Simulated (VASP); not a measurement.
# SrO (Fm-3m) in VASP: vibrations by perturbation theory with LDA

Aim: the vibrations by perturbation theory of SrO with LDA.

Everything below comes from runs of VASP 6.6.1. Logs are shortened: lines on timing, memory, paths and dates and some standing lists are left out, and cuts for length are marked.

## 1. The cell of the first run

It takes space group Fm-3m (No. 225, cubic). Conventional cell: a = 5.065 Å, b = 5.065 Å, c = 5.065 Å, α = 90.00°, β = 90.00°, γ = 90.00°. Within 3.3 Å of Sr (site symmetry m-3m) lie 6 O at 2.53 Å. Within 3.3 Å of O (site symmetry m-3m) lie 6 Sr at 2.53 Å.

## 2. Vibrations by perturbation theory, LDA

Contents of INCAR:

```
PREC = Accurate
ENCUT = 600
EDIFF = 1E-8
ISMEAR = 0
SIGMA = 0.01
LREAL = False
LASPH = True
NELM = 120
ALGO = Normal
ISIF = 2
LWAVE = False
LCHARG = False
NBANDS = 15
IBRION = 8
NSW = 1
LEPSILON = True
GGA_COMPAT = False
```

Contents of KPOINTS:

```
Automatic mesh
0
Gamma
  8 8 8
```

Contents of POSCAR:

```
SrO
1.0
    0.0000000000      2.5323443919      2.5323443919
    2.5323443919      0.0000000000      2.5323443919
    2.5323443919      2.5323443919      0.0000000000
Sr O
1 1
Direct
    0.0000000000      0.0000000000      0.0000000000
    0.5000000000      0.5000000000      0.5000000000
```

Potentials or basis: VASP PAW LDA potentials, release 64 (Sr_sv, O).

The run is started by

```sh
$ cat potpaw_LDA.64/Sr_sv/POTCAR potpaw_LDA.64/O/POTCAR > POTCAR
$ mpirun -np 1 vasp_std > vasp.out
```

OUTCAR:

```text
PREC = Accurate
   ENCUT = 600
   EDIFF = 1E-8
   ISMEAR = 0
   LREAL = False
   LASPH = True
   NELM = 120
   ISIF = 2
   IBRION = 8
   NSW = 1
   LEPSILON = True

 ion  position               nearest neighbor table
   1  0.000  0.000  0.000-   2 2.53   2 2.53   2 2.53   2 2.53   2 2.53   2 2.53
   2  0.500  0.500  0.500-   1 2.53   1 2.53   1 2.53   1 2.53   1 2.53   1 2.53

  LATTYP: Found a face centered cubic cell.
 ALAT       =     5.0646887838

  Lattice vectors:

 A1 = (   0.0000000000,   2.5323443919,   2.5323443919)
 A2 = (   2.5323443919,   0.0000000000,   2.5323443919)
 A3 = (   2.5323443919,   2.5323443919,   0.0000000000)

Analysis of symmetry for initial positions (statically):
=====================================================================
 Subroutine PRICEL returns:
 Original cell was already a primitive cell.

 Routine SETGRP: Setting up the symmetry group for a
 face centered cubic supercell.

 Subroutine GETGRP returns: Found 48 space group operations
 (whereof 48 operations were pure point group operations)
 out of a pool of 48 trial point group operations.

The static configuration has the point symmetry O_h .

Analysis of symmetry for dynamics (positions and initial velocities):
=====================================================================
 Subroutine PRICEL returns:
 Original cell was already a primitive cell.

 Routine SETGRP: Setting up the symmetry group for a
 face centered cubic supercell.

 Subroutine GETGRP returns: Found 48 space group operations
 (whereof 48 operations were pure point group operations)
 out of a pool of 48 trial point group operations.

The dynamic configuration has the point symmetry O_h .

 Subroutine INISYM returns: Found 48 space group operations
 (whereof 48 operations are pure point group operations),
 and found     1 'primitive' translations

----------------------------------------------------------------------------------------

                                     Primitive cell

  volume of cell :      32.4787

  direct lattice vectors                    reciprocal lattice vectors
     0.000000000  2.532344392  2.532344392    -0.197445498  0.197445498  0.197445498
     2.532344392  0.000000000  2.532344392     0.197445498 -0.197445498  0.197445498
     2.532344392  2.532344392  0.000000000     0.197445498  0.197445498 -0.197445498

  length of vectors
     3.581275784  3.581275784  3.581275784     0.341985635  0.341985635  0.341985635

  position of ions in fractional coordinates (direct lattice)
     0.000000000  0.000000000  0.000000000
     0.500000000  0.500000000  0.500000000

  ion indices of the primitive-cell ions
   primitive index   ion index
                 1           1
                 2           2

----------------------------------------------------------------------------------------

 KPOINTS: Automatic mesh

Automatic generation of k-mesh.
 Grid dimensions read from file:
 generate k-points for:    8    8    8

 Generating k-lattice:

  Cartesian coordinates                     Fractional coordinates (reciprocal lattice)
    -0.024680687  0.024680687  0.024680687     0.125000000  0.000000000  0.000000000
     0.024680687 -0.024680687  0.024680687     0.000000000  0.125000000  0.000000000
     0.024680687  0.024680687 -0.024680687     0.000000000  0.000000000  0.125000000

  Length of vectors
     0.042748204  0.042748204  0.042748204

  Shift w.r.t. Gamma in fractional coordinates (k-lattice)
     0.000000000  0.000000000  0.000000000

 Subroutine IBZKPT returns following result:
 ===========================================

 Found     29 irreducible k-points:

 Following reciprocal coordinates:
            Coordinates               Weight
[... 537 lines left out ...]
  energy-cutoff  :      600.00
  volume of cell :       32.48
      direct lattice vectors                 reciprocal lattice vectors
     0.000000000  2.532344392  2.532344392    -0.197445498  0.197445498  0.197445498
     2.532344392  0.000000000  2.532344392     0.197445498 -0.197445498  0.197445498
     2.532344392  2.532344392  0.000000000     0.197445498  0.197445498 -0.197445498

 POSITION                                       TOTAL-FORCE (eV/Angst)
 -----------------------------------------------------------------------------------
      0.00000      0.00000      0.00000        -0.000000     -0.000000     -0.000000
      2.53234      2.53234      2.53234         0.000000      0.000000      0.000000
 -----------------------------------------------------------------------------------
    total drift:                                0.000000      0.000000      0.000000

  FREE ENERGIE OF THE ION-ELECTRON SYSTEM (eV)
  ---------------------------------------------------
  free  energy   TOTEN  =       -13.3888241830 eV

  energy  without entropy=      -13.3888241830  energy(sigma->0) =      -13.38882418

 HEAD OF MICROSCOPIC STATIC DIELECTRIC TENSOR (INDEPENDENT PARTICLE, excluding Hartree and local field effects)
 ------------------------------------------------------
           4.129954    -0.000000    -0.000000
          -0.000000     4.129954    -0.000000
           0.000000    -0.000000     4.129954
 ------------------------------------------------------

 Free energy of the ion-electron system (eV)
  ---------------------------------------------------
  ---------------------------------------------------
  free energy    TOTEN  =        -0.27784110 eV

  energy without entropy =       -0.27784110

------------------------ aborting loop because EDIFF is reached ----------------------------------------

--------------------------------------- Ionic step        2  -------------------------------------------

------------------------ aborting loop because EDIFF is reached ----------------------------------------

--------------------------------------- Ionic step        3  -------------------------------------------

------------------------ aborting loop because EDIFF is reached ----------------------------------------

 PIEZOELECTRIC TENSOR FIELD DIRECTION 3  (e Angst)
 -----------------------------------------------------------------------------
     0.00001  0.00000 -0.00000           ( -0.00001  0.00000 -0.00000)
     0.00000  0.00001  0.00000           (  0.00000 -0.00001  0.00000)
    -0.00000 -0.00000 -0.00079           ( -0.00000  0.00000 -0.00001)

 PIEZOELECTRIC TENSOR FIELD DIRECTION 3  (C/m^2)
 -----------------------------------------------------------------------------
     0.00001  0.00000 -0.00000
     0.00000  0.00001  0.00000
    -0.00000 -0.00000 -0.00039

--------------------------------------- Ionic step        4  -------------------------------------------

------------------------ aborting loop because EDIFF is reached ----------------------------------------

[... ionic steps 5 to 6 ...]

--------------------------------------- Ionic step        7  -------------------------------------------

 Free energy of the ion-electron system (eV)
  ---------------------------------------------------
  ---------------------------------------------------
  free energy    TOTEN  =        -0.35911177 eV

  energy without entropy =       -0.35911177

------------------------ aborting loop because EDIFF is reached ----------------------------------------

 INTERNAL STRAIN TENSOR  FOR ION    2  DIRECTION 1   (eV/Angst):
 -----------------------------------------------------------------------------
     0.00148  0.00000  0.00000
     0.00000 -0.00439 -0.00000
    -0.00000 -0.00000 -0.00439

 MACROSCOPIC STATIC DIELECTRIC TENSOR (including local field effects in DFT)
 ------------------------------------------------------
           3.904490     0.000000    -0.000000
           0.000000     3.904490    -0.000000
          -0.000000     0.000000     3.904490
 ------------------------------------------------------

 PIEZOELECTRIC TENSOR (including local field effects)  for field in x, y, z        (e  Angst)
          XX          YY          ZZ          XY          YZ          ZX
  --------------------------------------------------------------------------------
  x     0.00000     0.00000     0.00000     0.00000     0.00000     0.00000
  y     0.00000     0.00000     0.00000     0.00000     0.00000     0.00000
  z     0.00000     0.00000     0.00000     0.00000     0.00000     0.00000

 PIEZOELECTRIC TENSOR (including local field effects)  for field in x, y, z        (C/m^2)
          XX          YY          ZZ          XY          YZ          ZX
  --------------------------------------------------------------------------------
  x     0.00000     0.00000     0.00000     0.00000     0.00000     0.00000
  y     0.00000     0.00000     0.00000     0.00000     0.00000     0.00000
  z     0.00000     0.00000     0.00000     0.00000     0.00000     0.00000

 BORN EFFECTIVE CHARGES (including local field effects) (in |e|, cummulative output)
 ---------------------------------------------------------------------------------
 ion    1
    1     2.48127     0.00000     0.00000
    2     0.00000     2.48127    -0.00000
    3     0.00000    -0.00000     2.48127
 ion    2
    1    -2.48127     0.00000    -0.00000
    2     0.00000    -2.48127     0.00000
    3    -0.00000     0.00000    -2.48127

 INTERNAL STRAIN TENSOR FOR ION    2 for displacements in x,y,z  (eV/Angst):
          X           Y           Z          XY          YZ          ZX
  --------------------------------------------------------------------------------
  x     0.00000     0.00000     0.00000     0.00000     0.00000     0.00000
  y     0.00000     0.00000     0.00000     0.00000     0.00000     0.00000
  z     0.00000     0.00000     0.00000     0.00000     0.00000     0.00000

 SECOND DERIVATIVES (NOT SYMMETRIZED)
 ------------------------------------
               1X          1Y          1Z          2X          2Y          2Z
  1X    -2.494607    0.000000    0.000000    2.494607    0.000000    0.000000
  1Y     0.000000   -2.494607    0.000000    0.000000    2.494607    0.000000
  1Z     0.000000    0.000000   -2.494607    0.000000    0.000000    2.494607
  2X     2.490281    0.000000    0.000000   -2.490281    0.000000    0.000000
  2Y     0.000000    2.490281    0.000000    0.000000   -2.490281    0.000000
  2Z     0.000000    0.000000    2.490281    0.000000    0.000000   -2.490281

 Eigenvectors and eigenvalues of the dynamical matrix
 ----------------------------------------------------

   1 f  =    6.708005 THz    42.147637 2PiTHz  223.754952 cm-1    27.742066 meV
             X         Y         Z           dx          dy          dz
      0.000000  0.000000  0.000000     0.000000    0.393239    0.000000
      2.532344  2.532344  2.532344     0.000000   -0.919436    0.000000
[... 21 lines left out ...]
   6 f/i=    0.002105 THz     0.013224 2PiTHz    0.070203 cm-1     0.008704 meV
             X         Y         Z           dx          dy          dz
      0.000000  0.000000  0.000000     0.000000   -0.919436    0.000000
      2.532344  2.532344  2.532344     0.000000   -0.393239    0.000000

--------------------------------------------------------------------------------------------------------

 MACROSCOPIC STATIC DIELECTRIC TENSOR IONIC CONTRIBUTION
 ------------------------------------------------------
          13.762225     0.000000     0.000000
           0.000000    13.762225    -0.000000
           0.000000    -0.000000    13.762225
 ------------------------------------------------------

 ELASTIC MODULI CONTR FROM IONIC RELAXATION (kBar)
 Direction    XX          YY          ZZ          XY          YZ          ZX
 --------------------------------------------------------------------------------
 XX           0.0000      0.0000      0.0000      0.0000      0.0000      0.0000
 YY           0.0000      0.0000      0.0000      0.0000      0.0000      0.0000
 ZZ           0.0000      0.0000      0.0000      0.0000      0.0000      0.0000
 XY           0.0000      0.0000      0.0000      0.0000      0.0000      0.0000
 YZ           0.0000      0.0000      0.0000      0.0000      0.0000      0.0000
 ZX           0.0000      0.0000      0.0000      0.0000      0.0000      0.0000
 --------------------------------------------------------------------------------

 PIEZOELECTRIC TENSOR IONIC CONTR  for field in x, y, z        (C/m^2)
          XX          YY          ZZ          XY          YZ          ZX
  --------------------------------------------------------------------------------
  x     0.00000     0.00000     0.00000     0.00000     0.00000     0.00000
  y     0.00000     0.00000     0.00000     0.00000     0.00000     0.00000
  z     0.00000     0.00000     0.00000     0.00000     0.00000     0.00000
```

Wall time 7.1 min (1 thread of Intel Xeon (Emerald Rapids), shared host); peak memory 0.24 GiB.

Results:

```
Electronic dielectric tensor (diagonal)                 : 3.90
Born charges (mean of the diagonal)                     : Sr +2.48; O -2.48 e
Highest phonon frequency at Γ, LO-TO splitting left out : 224 cm⁻¹
```

Phonon frequencies in cm⁻¹ (negative: imaginary):
| q point | frequencies |
| --- | --- |
| (0.000, 0.000, 0.000) | 0 0 0 224 224 224 |

Electronic dielectric tensor:
```
3.90 0.00 0.00
0.00 3.90 0.00
0.00 0.00 3.90
```

Born effective charge tensors (e):
atom 1, Sr
```
2.48 0.00 0.00
0.00 2.48 0.00
0.00 0.00 2.48
```
atom 2, O
```
-2.48  0.00  0.00
 0.00 -2.48  0.00
 0.00  0.00 -2.48
```
